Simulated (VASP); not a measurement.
# Ru (P6_3/mmc) in VASP: a series of runs, part 2 of 2

VASP 6.6.1. The steps go on from the part before.

## 3. Single point, r2SCAN (strain +0.080 along x and y, +0.080 along z)

The input, POSCAR:

```
Ru
1.0
    2.9222632810      0.0000000000      0.0000000000
   -1.4611316405      2.5307542379      0.0000000000
    0.0000000000      0.0000000000      4.6244520000
Ru
2
Direct
    0.3333333333      0.6666666667      0.2500000000
    0.6666666667      0.3333333333      0.7500000000
```

The input, INCAR.step1:

```
  PREC = Accurate
  ENCUT = 520
  ISMEAR = 0
  SIGMA = 0.15
  LREAL = F
  LASPH = T
  NELM = 100
  NBANDS = 21
  GGA = PE
  ALGO = Normal
  EDIFF = 1E-4
  LWAVE = T
  LCHARG = F
```

The input, INCAR.step2:

```
  PREC = Accurate
  ENCUT = 520
  EDIFF = 1E-6
  ISMEAR = 0
  SIGMA = 0.15
  LREAL = F
  LASPH = T
  NELM = 100
  ALGO = Normal
  ISIF = 2
  LWAVE = F
  LCHARG = F
  METAGGA = R2SCAN
  LMIXTAU = T
  NBANDS = 21
  ISTART = 1
```

The input, KPOINTS:

```
regular mesh
0
Gamma
  24 24 12
```

Potentials or basis: VASP PAW PBE potentials, release 64 (Ru_pv).

The run is started by

```bash
> cat potpaw_PBE.64/Ru_pv/POTCAR > POTCAR
> cp INCAR.step1 INCAR
> mpirun -np 1 vasp_std > vasp.out
> cp INCAR.step2 INCAR
> mpirun -np 1 vasp_std > vasp.out
```

OUTCAR:

```text
PREC = Accurate
   ENCUT = 520
   EDIFF = 1E-6
   ISMEAR = 0
   LREAL = F
   LASPH = T
   NELM = 100
   ISIF = 2
   METAGGA = R2SCAN
   ISTART = 1

 ion  position               nearest neighbor table
   1  0.333  0.667  0.250-   2 2.86   2 2.86   2 2.86   2 2.86   2 2.86   2 2.86
   2  0.667  0.333  0.750-   1 2.86   1 2.86   1 2.86   1 2.86   1 2.86   1 2.86

  LATTYP: Found a hexagonal cell.
 ALAT       =     2.9222632810
 C/A-ratio  =     1.5824898564

  Lattice vectors:

 A1 = (   2.9222632810,   0.0000000000,   0.0000000000)
 A2 = (  -1.4611316405,   2.5307542379,   0.0000000000)
 A3 = (   0.0000000000,   0.0000000000,   4.6244520000)

Analysis of symmetry for initial positions (statically):
=====================================================================
 Subroutine PRICEL returns:
 Original cell was already a primitive cell.

 Routine SETGRP: Setting up the symmetry group for a
 hexagonal supercell.

 Subroutine GETGRP returns: Found 24 space group operations
 (whereof 12 operations were pure point group operations)
[... 161 lines left out ...]
  ext. energy  EPLUGINS =         0.00000000
  ---------------------------------------------------
  free energy    TOTEN  =       -49.62831180 eV

  energy without entropy =      -49.60181222  energy(sigma->0) =      -49.61506201

 E-fermi :   8.9411     XC(G=0): -13.8158

 val. band max:        8.9401631339   @ k =   0.2917   0.0000   0.1667
 cond. band min:       8.9421704856   @ k =   0.4167   0.0000   0.5000
 fundamental gap:      0.0020073517
 Fermi energy:         8.9411428757

 k-point     1 :       0.0000    0.0000    0.0000
  band No.  band energies     occupation
      1     -35.4166      2.00000
      2     -34.9551      2.00000
      3     -34.9551      2.00000
      4     -34.8672      2.00000
      5     -34.8672      2.00000
      6     -34.8510      2.00000
[... 565 lines left out ...]
     20      17.4113      0.00000
     21      18.6269      0.00000

 [... further k-points ...]

------------------------ aborting loop because EDIFF is reached ----------------------------------------

  FORCE on cell =-STRESS in cart. coord.  units (eV):
  Direction    XX          YY          ZZ          XY          YZ          ZX
  --------------------------------------------------------------------------------------
  -------------------------------------------------------------------------------------
  Total       -9.1750884     -9.1750884    -10.0104989      0.0000000     -0.0000000      0.0000000
  in kB     -429.8245826   -429.8245826   -468.9609877      0.0000000     -0.0000000      0.0000000
  external PRESSURE =    -442.8700510 kB  Pullay stress =       0.0000000 kB

 VOLUME and BASIS-vectors are now :
 -----------------------------------------------------------------------------
  energy-cutoff  :      520.00
  volume of cell :       34.20
      direct lattice vectors                 reciprocal lattice vectors
     2.922263281  0.000000000  0.000000000     0.342200515  0.197569560  0.000000000
    -1.461131641  2.530754238  0.000000000     0.000000000  0.395139119  0.000000000
     0.000000000  0.000000000  4.624452000     0.000000000  0.000000000  0.216241838

 POSITION                                       TOTAL-FORCE (eV/Angst)
 -----------------------------------------------------------------------------------
     -0.00000      1.68717      1.15611        -0.000000      0.000000      0.000000
      1.46113      0.84358      3.46834         0.000000     -0.000000      0.000000
 -----------------------------------------------------------------------------------
    total drift:                               -0.000000      0.000000     -0.000000

  FREE ENERGIE OF THE ION-ELECTRON SYSTEM (eV)
  ---------------------------------------------------
  free  energy   TOTEN  =       -49.6283118048 eV

  energy  without entropy=      -49.6018122237  energy(sigma->0) =      -49.61506201
```

OUTCAR.step1:

```text
PREC = Accurate
   ENCUT = 520
   ISMEAR = 0
   LREAL = F
   LASPH = T
[... 800 lines left out ...]
 -----------------------------------------------------------------------------------
     -0.00000      1.68717      1.15611         0.000000     -0.000000      0.000000
      1.46113      0.84358      3.46834        -0.000000      0.000000      0.000000
 -----------------------------------------------------------------------------------
    total drift:                               -0.000000      0.000000     -0.000000

  FREE ENERGIE OF THE ION-ELECTRON SYSTEM (eV)
  ---------------------------------------------------
  free  energy   TOTEN  =       -17.4560536742 eV

  energy  without entropy=      -17.4284625826  energy(sigma->0) =      -17.44225813
```

OSZICAR.step1:

```text
N       E                     dE             d eps       ncg     rms          rms(c)
DAV:   1     0.280571888461E+03    0.28057E+03   -0.17537E+04 17974   0.142E+03
DAV:   2    -0.133796613270E+02   -0.29395E+03   -0.28555E+03 18579   0.428E+02
DAV:   3    -0.189013590246E+02   -0.55217E+01   -0.54759E+01 20769   0.651E+01
DAV:   4    -0.189448986560E+02   -0.43540E-01   -0.43516E-01 23462   0.543E+00
DAV:   5    -0.189454520335E+02   -0.55338E-03   -0.55171E-03 20700   0.521E-01    0.109E+01
DAV:   6    -0.174848644322E+02    0.14606E+01   -0.40260E+00 19719   0.187E+01    0.162E+00
DAV:   7    -0.174613718783E+02    0.23493E-01   -0.18361E-01 21207   0.246E+00    0.704E-01
DAV:   8    -0.174560539378E+02    0.53179E-02   -0.89673E-03 19603   0.879E-01    0.161E-01
DAV:   9    -0.174560536742E+02    0.26359E-06   -0.46976E-04 20887   0.217E-01
   1 F= -.17456054E+02 E0= -.17442258E+02  d E =-.275911E-01
```

Wall time 11 min (1 thread of Intel Xeon 6975P-C (Granite Rapids), shared host); peak memory 0.35 GiB.

What came out:

```
Free energy            : -49.6283 eV
Pressure               : -44.3 GPa
Band gap on the k mesh : zero (bands 14 and 15 overlap by 2.27 eV)
```

Levels at points of the mesh, in eV from the Fermi level:
| k point | band 12 | band 13 | band 14 | band 15 | band 16 | band 17 |
| --- | --- | --- | --- | --- | --- | --- |
| (0.00, 0.00, 0.00) | -1.42 | -1.42 | -1.05 | -1.05 | 0.85 | 0.85 |
| (0.50, 0.00, 0.00) | -1.41 | -1.16 | 0.98 | 1.27 | 1.32 | 3.15 |
| (0.00, 0.00, 0.50) | -2.04 | -2.04 | -2.04 | 0.35 | 0.35 | 0.35 |
| (0.50, 0.00, 0.50) | -0.78 | 0.36 | 0.36 | 1.16 | 1.16 | 2.80 |

Caveat: the cell differs from its parent crystal (strain +0.080 along x and y, +0.080 along z); the cell stands under tension; the PAW data sets were made with another functional, which shifts forces and pressure a little.
